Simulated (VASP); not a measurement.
Input of a VASP 6.6.1 run:

Contents of INCAR:

```
SYSTEM = CaOs
PREC     = Accurate       ! precision mode
ENCUT    = 520            ! plane-wave cutoff, eV
EDIFF    = 1E-7           ! SCF threshold, eV
ISMEAR   = 0              ! smearing method
SIGMA    = 0.1            ! smearing width, eV
LREAL    = .FALSE.        ! projectors in reciprocal space
LASPH    = .TRUE.         ! aspherical terms in the spheres
NELM     = 100            ! most SCF steps
ALGO     = Normal         ! electronic algorithm
ISIF     = 2              ! what is computed and relaxed
LWAVE    = .FALSE.        ! write WAVECAR
LCHARG   = .TRUE.         ! write CHGCAR
GGA      = PE             ! functional
LELF     = .TRUE.         ! ELF
LVHAR    = .TRUE.       
NBANDS   = 26             ! bands
```

File KPOINTS:

```
regular mesh
0
G
  6 4 4
  0 0 0
```

File POSCAR:

```
CaOs
1.0
    2.8783579609      0.0000000000      0.0133228639
    0.0000000000      4.7926035893      0.0000000000
   -0.8419656276      0.0000000000      5.8432524111
Ca Os
2 2
Direct
    0.0000000000      0.0000000000      0.0000000000
    0.5000000000      0.0000000000      0.5000000000
    0.2264121850      0.5000000000      0.8089534918
    0.7735878150      0.5000000000      0.1910465082
```

Potentials or basis: VASP PAW PBE potentials, release 64 (Ca_sv, Os).

Launch:

```console
$ cat potpaw_PBE.64/Ca_sv/POTCAR potpaw_PBE.64/Os/POTCAR > POTCAR
$ mpirun -np 1 vasp_std > vasp.out
```

Estimate the pressure.

0.1 GPa.

Estimate the band gap on the k mesh.

zero (bands 18 and 19 overlap by 0.88 eV).

Predict the largest force.

0.037 eV/Å.

Forces in eV/Å, atoms in the order of the input:
```
Ca   0.000  0.000  0.000
Ca   0.000  0.000  0.000
Os   0.009  0.000  0.036
Os  -0.009  0.000 -0.036
```

Caveat: the k points lie up to 0.37 Å⁻¹ apart, too coarse for converged energies and pressures of a metal; spin-orbit coupling is left out, which moves the levels of the heavy elements.

Cost: a run of the PBE single point behind this (4 atoms in its input) took 43 s (wall time) on one MPI rank of Intel Xeon 6975P-C (Granite Rapids). The host was shared, so the time is rough.
